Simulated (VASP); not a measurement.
# BaTl (Fm-3m) in VASP: further runs

BaTl is run at these levels: PBE; tasks: single point, relaxation of cell and atoms.

All numbers are computed with VASP 6.6.1; they aren't measurements. Logs are shortened: lines on timing, memory, paths and dates and some standing lists are left out, and cuts for length are marked.

### 1 The cell of the first run

The structure is cubic, space group Fm-3m (No. 225). Conventional cell: a = 7.265 Å, b = 7.265 Å, c = 7.265 Å, α = 90.00°, β = 90.00°, γ = 90.00°. Within 4.8 Å of Ba (site symmetry m-3m) lie 6 Tl at 3.63 Å. Tl (site symmetry m-3m) has 6 Ba at 3.63 Å within 4.8 Å.

### 2 Single point, PBE

Contents of INCAR:

```
ALGO = Normal ; EDIFF = 1E-6
ENCUT = 500 ; GGA = PE
GGA_COMPAT = False ; ISIF = 2
ISMEAR = 0 ; LASPH = True
LCHARG = True ; LELF = True
LREAL = False ; LVHAR = True
LWAVE = False ; NBANDS = 18
NELM = 120 ; PREC = Accurate
SIGMA = 0.1
```

Contents of KPOINTS:

```
k-points
0
Gamma
  14 14 14
```

Contents of POSCAR:

```
BaTl
1.0
    0.0000000000      3.6325647379      3.6325647379
    3.6325647379      0.0000000000      3.6325647379
    3.6325647379      3.6325647379      0.0000000000
Ba Tl
1 1
Direct
    0.5000000000      0.5000000000      0.5000000000
    0.0000000000      0.0000000000      0.0000000000
```

Potentials or basis: VASP PAW PBE potentials, release 64 (Ba_sv, Tl_d).

On the command line:

```console
cat potpaw_PBE.64/Ba_sv/POTCAR potpaw_PBE.64/Tl_d/POTCAR > POTCAR
mpirun -np 1 vasp_std > vasp.out
```

OUTCAR:

```text
EDIFF = 1E-6
   ENCUT = 500
   GGA = PE
   ISIF = 2
   ISMEAR = 0
   LASPH = True
   LREAL = False
   NELM = 120
   PREC = Accurate

 ion  position               nearest neighbor table
   1  0.500  0.500  0.500-   2 3.63   2 3.63   2 3.63   2 3.63   2 3.63   2 3.63
   2  0.000  0.000  0.000-   1 3.63   1 3.63   1 3.63   1 3.63   1 3.63   1 3.63

  LATTYP: Found a face centered cubic cell.
 ALAT       =     7.2651294758

  Lattice vectors:

 A1 = (   0.0000000000,   3.6325647379,   3.6325647379)
 A2 = (   3.6325647379,   0.0000000000,   3.6325647379)
 A3 = (   3.6325647379,   3.6325647379,   0.0000000000)

Analysis of symmetry for initial positions (statically):
=====================================================================
 Subroutine PRICEL returns:
 Original cell was already a primitive cell.

 Routine SETGRP: Setting up the symmetry group for a
 face centered cubic supercell.

 Subroutine GETGRP returns: Found 48 space group operations
 (whereof 48 operations were pure point group operations)
 out of a pool of 48 trial point group operations.

The static configuration has the point symmetry O_h .

Analysis of symmetry for dynamics (positions and initial velocities):
=====================================================================
 Subroutine PRICEL returns:
 Original cell was already a primitive cell.

 Routine SETGRP: Setting up the symmetry group for a
 face centered cubic supercell.

 Subroutine GETGRP returns: Found 48 space group operations
 (whereof 48 operations were pure point group operations)
 out of a pool of 48 trial point group operations.

The dynamic configuration has the point symmetry O_h .

 Subroutine INISYM returns: Found 48 space group operations
 (whereof 48 operations are pure point group operations),
 and found     1 'primitive' translations

----------------------------------------------------------------------------------------

                                     Primitive cell

  volume of cell :      95.8672

  direct lattice vectors                    reciprocal lattice vectors
     0.000000000  3.632564738  3.632564738    -0.137643796  0.137643796  0.137643796
     3.632564738  0.000000000  3.632564738     0.137643796 -0.137643796  0.137643796
     3.632564738  3.632564738  0.000000000     0.137643796  0.137643796 -0.137643796

  length of vectors
     5.137222319  5.137222319  5.137222319     0.238406048  0.238406048  0.238406048

  position of ions in fractional coordinates (direct lattice)
     0.500000000  0.500000000  0.500000000
     0.000000000  0.000000000  0.000000000

  ion indices of the primitive-cell ions
   primitive index   ion index
                 1           1
                 2           2

----------------------------------------------------------------------------------------

 KPOINTS: k-points

Automatic generation of k-mesh.
 Grid dimensions read from file:
 generate k-points for:   14   14   14

 Generating k-lattice:

  Cartesian coordinates                     Fractional coordinates (reciprocal lattice)
    -0.009831700  0.009831700  0.009831700     0.071428571  0.000000000  0.000000000
     0.009831700 -0.009831700  0.009831700     0.000000000  0.071428571  0.000000000
     0.009831700  0.009831700 -0.009831700     0.000000000  0.000000000  0.071428571

  Length of vectors
     0.017029003  0.017029003  0.017029003

  Shift w.r.t. Gamma in fractional coordinates (k-lattice)
     0.000000000  0.000000000  0.000000000

 Subroutine IBZKPT returns following result:
 ===========================================

 Found    104 irreducible k-points:

 Following reciprocal coordinates:
            Coordinates               Weight
  0.000000  0.000000  0.000000      1.000000
  0.071429  0.000000  0.000000      8.000000
  0.142857  0.000000  0.000000      8.000000
  0.214286  0.000000  0.000000      8.000000
  0.285714  0.000000  0.000000      8.000000
  0.357143  0.000000  0.000000      8.000000
[... 16 lines left out ...]
  0.214286  0.142857  0.000000     24.000000
  0.285714  0.142857  0.000000     24.000000
 [... further k-points ...]
   k-points           NKPTS =    104   k-points in BZ     NKDIM =    104   number of bands    NBANDS=     18
   number of dos      NEDOS =    301   number of ions     NIONS =      2
   total plane-waves  NPLWV =  64000
   dimension x,y,z NGX =    40 NGY =   40 NGZ =   40
   dimension x,y,z NGXF=    80 NGYF=   80 NGZF=   80
   ions per type =               1   1
   NGX,Y,Z   is equivalent  to a cutoff of  12.94, 12.94, 12.94 a.u.
   NGXF,Y,Z  is equivalent  to a cutoff of  25.89, 25.89, 25.89 a.u.
 SYSTEM =  unknown system
   PREC   = accura    normal or accurate (medium, high low for compatibility)
   ISTART =      0    job   : 0-new  1-cont  2-samecut
   ICHARG =      2    charge: 1-file 2-atom 10-const
   ISPIN  =      1    spin polarized calculation?
   LNONCOLLINEAR =      F non collinear calculations
   LSORBIT =      F    spin-orbit coupling
   LASPH  =      T    aspherical Exc in radial PAW
   ENCUT  =  500.0 eV  36.75 Ry    6.06 a.u.   9.37  9.37  9.37*2*pi/ulx,y,z
   NELM   =    120;   NELMIN=  2; NELMDL= -5     # of ELM steps
   EDIFF  = 0.1E-05   stopping-criterion for ELM
   LREAL  =      F    real-space projection
   EDIFFG = 0.1E-04   stopping-criterion for IOM
   NSW    =      0    number of steps for IOM
   IBRION =     -1    ionic relax: 0-MD 1-quasi-New 2-CG
   NFREE  =      0    steps in history (QN), initial steepest desc. (CG)
   ISIF   =      2    stress and relaxation
   ISYM   =      2    0-nonsym 1-usesym 2-fastsym
   POTIM  = 0.5000    time-step for ionic-motion
   TEBEG  =    0.0;   TEEND  =   0.0 temperature during run
   PSTRESS=    0.0 pullay stress
   NELECT =      23.0000    total number of electrons
   NUPDOWN=      -1.0000    fix difference up-down
   EMIN   =  10.00;   EMAX   =-10.00  energy-range for DOS
   EFERMI =   0.00;   METHOD = LEGACY
   ISMEAR =     0;   SIGMA  =   0.10  broadening in eV -4-tet -1-fermi 0-gaus
   EFERMI_NEDOS =   21; number of points for ismear=-14 and -15
   IALGO  =     38    algorithm
   IMIX   =      4    mixing-type and parameters
     AMIX     =   0.40;   BMIX     =  1.00
     AMIX_MAG =   1.60;   BMIX_MAG =  1.00
  volume/ion in A,a.u.               =      47.93       323.47
  Fermi-wavevector in a.u.,A,eV,Ry     =   1.017249  1.922323 14.079257  1.034796
  Thomas-Fermi vector in A             =   2.150639
   LORBIT       =      0    0 simple, 1 ext, 2 COOP (PROOUT), +10 PAW based schemes
   GGA     = PE    functional components
   LHFCALC =     F    Hartree Fock is set to
   AEXX    =    0.0000 exact exchange contribution
   IVDW    =     0    specifies the selected vdW correction
   LEPSILON=     F    determine dielectric tensor
   LRPA    =     F    only Hartree local field effects (RPA)
 non-spin polarized calculation
 Gauss-broadening in eV      SIGMA  =   0.10
  energy-cutoff  :      500.00
  volume of cell :       95.87
 maximum number of plane-waves:      2454
 NGX is ok and might be reduce to    40
   NGX = 19   NGY = 19   NGZ = 19

 number of electron      22.9999998 magnetization

 Free energy of the ion-electron system (eV)
  ---------------------------------------------------
  ext. energy  EPLUGINS =         0.00000000
  ---------------------------------------------------
  free energy    TOTEN  =        -4.36353600 eV

  energy without entropy =       -4.34383701  energy(sigma->0) =       -4.35368650

 E-fermi :   2.6460     XC(G=0):  -8.0769

 val. band max:        2.6422433946   @ k =   0.5000   0.0714   0.0000
 cond. band min:       2.6526392097   @ k =   0.4286   0.0000   0.0000
 fundamental gap:      0.0103958150
 Fermi energy:         2.6460001383

 k-point     1 :       0.0000    0.0000    0.0000
  band No.  band energies     occupation
      1     -25.8926      2.00000
      2     -11.0387      2.00000
      3     -11.0387      2.00000
      4     -11.0387      2.00000
      5      -9.0683      2.00000
      6      -9.0683      2.00000
[... 10 lines left out ...]
     17       5.4222      0.00000
     18       5.4479      0.00000

 k-point     2 :       0.0714    0.0000    0.0000
  band No.  band energies     occupation
      1     -25.8922      2.00000
      2     -11.0481      2.00000
      3     -11.0424      2.00000
      4     -11.0424      2.00000
      5      -9.0633      2.00000
      6      -9.0633      2.00000
[... 10 lines left out ...]
     17       5.8696      0.00000
     18       5.8697      0.00000

 k-point     3 :       0.1429    0.0000    0.0000
  band No.  band energies     occupation
      1     -25.8913      2.00000
      2     -11.0744      2.00000
      3     -11.0527      2.00000
      4     -11.0527      2.00000
      5      -9.0495      2.00000
      6      -9.0495      2.00000
[... 10 lines left out ...]
     17       6.5849      0.00000
     18       6.5849      0.00000

 k-point     4 :       0.2143    0.0000    0.0000
  band No.  band energies     occupation
      1     -25.8899      2.00000
      2     -11.1116      2.00000
      3     -11.0674      2.00000
      4     -11.0674      2.00000
      5      -9.0300      2.00000
      6      -9.0300      2.00000
[... 375 lines left out ...]
      4     -11.0494      2.00000
      5      -9.0663      2.00000
      6      -9.0299      2.00000
[... 10 lines left out ...]
     17       5.8075      0.00000
     18       5.8075      0.00000

 k-point    23 :       0.2143    0.1429    0.0000
  band No.  band energies     occupation
      1     -25.8898      2.00000
      2     -11.1179      2.00000
      3     -11.0590      2.00000
      4     -11.0572      2.00000
      5      -9.0606      2.00000
      6      -9.0159      2.00000
[... 10 lines left out ...]
     17       6.3317      0.00000
     18       6.4302      0.00000

 k-point    24 :       0.2857    0.1429    0.0000
  band No.  band energies     occupation
      1     -25.8885      2.00000
      2     -11.1441      2.00000
      3     -11.0755      2.00000
      4     -11.0696      2.00000
      5      -9.0466      2.00000
      6      -9.0097      2.00000
[... 10 lines left out ...]
     17       6.9439      0.00000
     18       7.0931      0.00000

 [... further k-points ...]

------------------------ aborting loop because EDIFF is reached ----------------------------------------

  FORCE on cell =-STRESS in cart. coord.  units (eV):
  Direction    XX          YY          ZZ          XY          YZ          ZX
  --------------------------------------------------------------------------------------
  -------------------------------------------------------------------------------------
  Total        0.0155636      0.0155636      0.0155636     -0.0000000     -0.0000000      0.0000000
  in kB        0.2601064      0.2601064      0.2601064     -0.0000000     -0.0000000      0.0000000
  external PRESSURE =       0.2601064 kB  Pullay stress =       0.0000000 kB

 VOLUME and BASIS-vectors are now :
 -----------------------------------------------------------------------------
  energy-cutoff  :      500.00
  volume of cell :       95.87
      direct lattice vectors                 reciprocal lattice vectors
     0.000000000  3.632564738  3.632564738    -0.137643796  0.137643796  0.137643796
     3.632564738  0.000000000  3.632564738     0.137643796 -0.137643796  0.137643796
     3.632564738  3.632564738  0.000000000     0.137643796  0.137643796 -0.137643796

 POSITION                                       TOTAL-FORCE (eV/Angst)
 -----------------------------------------------------------------------------------
      3.63256      3.63256      3.63256         0.000000      0.000000     -0.000000
      0.00000      0.00000      0.00000        -0.000000     -0.000000      0.000000
 -----------------------------------------------------------------------------------
    total drift:                                0.000000     -0.000000     -0.000000

  FREE ENERGIE OF THE ION-ELECTRON SYSTEM (eV)
  ---------------------------------------------------
  free  energy   TOTEN  =        -4.3635359967 eV

  energy  without entropy=       -4.3438370112  energy(sigma->0) =       -4.35368650
```

It took 2.3 min on 1 thread of Intel Xeon 8481C, shared host; peak memory 0.36 GiB.

What came out:

- Free energy: -4.3635 eV
- Pressure: 0.0 GPa
- Band gap on the k mesh: zero (an odd number of electrons rules out a gap without spin polarisation)

Levels at points of the mesh, in eV from the Fermi level:
| k point | band 7 | band 8 | band 9 | band 10 | band 11 | band 12 | band 13 | band 14 | band 15 | band 16 |
| --- | --- | --- | --- | --- | --- | --- | --- | --- | --- | --- |
| (0.00, 0.00, 0.00) | -11.66 | -11.66 | -11.66 | -6.92 | 1.91 | 1.91 | 1.91 | 2.23 | 2.23 | 2.23 |
| (0.50, 0.00, 0.00) | -11.64 | -11.61 | -11.61 | -5.94 | -1.86 | -0.05 | -0.05 | 3.34 | 3.39 | 3.39 |
| (0.50, 0.50, 0.00) | -11.67 | -11.63 | -11.63 | -6.34 | -0.52 | 0.61 | 1.17 | 1.17 | 3.53 | 3.84 |

Caveat: spin-orbit coupling is left out, which moves the levels of the heavy elements.

### 3 Single point, PBE

Contents of INCAR:

```
SYSTEM = BaTl
PREC = Accurate
ENCUT = 500
EDIFF = 1E-6
ISMEAR = 0
SIGMA = 0.1
LREAL = .False.
LASPH = .True.
NELM = 120
ALGO = Normal
ISIF = 2
LWAVE = .False.
LCHARG = .False.
GGA = PE
NBANDS = 18
GGA_COMPAT = .False.
```

Contents of KPOINTS:

```
regular mesh
0
Gamma
  6 6 6
  0 0 0
```

POSCAR is that of step 2.

Potentials or basis: VASP PAW PBE potentials, release 64 (Ba_sv, Tl_d).

On the command line:

```console
cat potpaw_PBE.64/Ba_sv/POTCAR potpaw_PBE.64/Tl_d/POTCAR > POTCAR
mpirun -np 1 vasp_std > vasp.out
```

Run time: 22 s. Hardware: 1 thread of Intel Xeon 8481C, shared host; peak memory 0.24 GiB.

It converged, with:

- Free energy: -4.3357 eV
- Pressure: 0.0 GPa
- Band gap on the k mesh: zero (an odd number of electrons rules out a gap without spin polarisation)

Levels at points of the mesh, in eV from the Fermi level:
| k point | band 8 | band 9 | band 10 | band 11 | band 12 | band 13 | band 14 | band 15 |
| --- | --- | --- | --- | --- | --- | --- | --- | --- |
| (0.00, 0.00, 0.00) | -11.66 | -11.66 | -6.92 | 1.91 | 1.91 | 1.91 | 2.22 | 2.22 |
| (0.50, 0.00, 0.00) | -11.62 | -11.62 | -5.95 | -1.86 | -0.05 | -0.05 | 3.33 | 3.39 |
| (0.50, 0.50, 0.00) | -11.64 | -11.64 | -6.34 | -0.52 | 0.61 | 1.16 | 1.16 | 3.53 |

Caveat: spin-orbit coupling is left out, which moves the levels of the heavy elements.

### 4 Relaxation of cell and atoms, PBE

This run uses another cell than the first one, of 28.06 Å³/atom.

Contents of INCAR:

```
PREC = Accurate ; ENCUT = 500
EDIFF = 1E-7 ; ISMEAR = 0
SIGMA = 0.1 ; LREAL = False
LASPH = True ; NELM = 120
ALGO = Normal ; ISIF = 3
LWAVE = False ; LCHARG = False
GGA = PE ; IBRION = 2
NSW = 90 ; EDIFFG = -0.04
GGA_COMPAT = False ; NELMIN = 4
```

Contents of KPOINTS:

```
Automatic mesh
0
Gamma
  6 6 6
```

Contents of POSCAR:

```
BaTl
1.0
    0.0000000000      3.0388128100      3.0388128100
    3.0388128100      0.0000000000      3.0388128100
    3.0388128100      3.0388128100      0.0000000000
Ba Tl
1 1
Direct
    0.5000000000      0.5000000000      0.5000000000
    0.0000000000      0.0000000000      0.0000000000
```

On the command line:

```console
cat potpaw_PBE.64/Ba_sv/POTCAR potpaw_PBE.64/Tl_d/POTCAR > POTCAR
mpirun -np 1 vasp_std > vasp.out
```

Run time: 35 s. Hardware: 1 thread of Intel Xeon 8481C, shared host; peak memory 0.19 GiB.

The run converged. Its results:

```yaml
Free_energy: -4.3196 eV
Relaxed_volume: 47.76 Å³/atom
Relaxed_cell: a = 5.131 Å, b = 5.131 Å, c = 5.131 Å, α = 60.00°, β = 60.00°, γ = 60.00°
Space_group_after_relaxing_to_0.1_Å: Fm-3m (No. 225)
Energy_gained_by_relaxing: 1105.1 meV/atom
Ionic_steps: 4
Pressure_after_relaxing: -0.1 GPa
Band_gap_on_the_k_mesh: zero (an odd number of electrons rules out a gap without spin polarisation)
```

The path:
```tsv
step	energy change (eV)	largest force (eV/Å)	pressure (GPa)	volume (Å³)
1	0.0000	0.0000	27.67	56.12
2	-2.1591	0.0000	-1.46	105.41
3	-2.2080	0.0000	0.39	93.27
4	-2.2103	0.0000	-0.06	95.52
```

Final structure:
```cif
data_structure
_symmetry_space_group_name_H-M 'P 1'
_symmetry_Int_Tables_number 1
_cell_length_a 5.1311
_cell_length_b 5.1311
_cell_length_c 5.1311
_cell_angle_alpha 60.000
_cell_angle_beta 60.000
_cell_angle_gamma 60.000
_cell_volume 95.52
loop_
_atom_site_label
_atom_site_type_symbol
_atom_site_fract_x
_atom_site_fract_y
_atom_site_fract_z
_atom_site_occupancy
Ba1 Ba 0.50000 0.50000 0.50000 1
Tl1 Tl 0.00000 0.00000 0.00000 1
```

Levels at points of the mesh, in eV from the Fermi level:
```
           k point  band 7  band 8  band 9  band 10  band 11  band 12  band 13  band 14  band 15
(0.00, 0.00, 0.00)  -11.66  -11.66  -11.66    -6.93     1.91     1.91     1.91     2.23     2.23
(0.50, 0.00, 0.00)  -11.64  -11.61  -11.61    -5.95    -1.86    -0.05    -0.05     3.40     3.40
(0.50, 0.50, 0.00)  -11.67  -11.63  -11.63    -6.35    -0.51     0.61     1.17     1.17     3.54
```

Caveat: the volume moved by over 15 % at a fixed basis, so the end points are rough; spin-orbit coupling is left out, which moves the levels of the heavy elements.

### 5 The runs side by side

| task | cell | k mesh | gap on the mesh (eV) | pressure (GPa) |
| --- | --- | --- | --- | --- |
| single point | a = 5.137 Å, angles 60.0°, 2 atoms | 14 × 14 × 14 | none | 0.0 |
| single point | a = 5.137 Å, angles 60.0°, 2 atoms | 6 × 6 × 6 | none | 0.0 |
| relaxation of cell and atoms | relaxed from a = 4.298 Å, angles 60.0°, 2 atoms | 6 × 6 × 6 | none | -0.1 |

Alike in all rows: level PBE; potentials or basis VASP PAW PBE potentials, release 64 (Ba_sv, Tl_d); no spin polarisation; cutoff (eV) 500; smearing gaussian 0.1 eV.

Caveats: spin-orbit coupling is left out, which moves the levels of the heavy elements; the volume moved by over 15 % at a fixed basis, so the end points are rough (at least some runs).

Total energies depend on the potentials used, so only differences within one code and one set of settings carry meaning.

The gap in the log of VASP goes by the Fermi energy; the results here count the filled bands.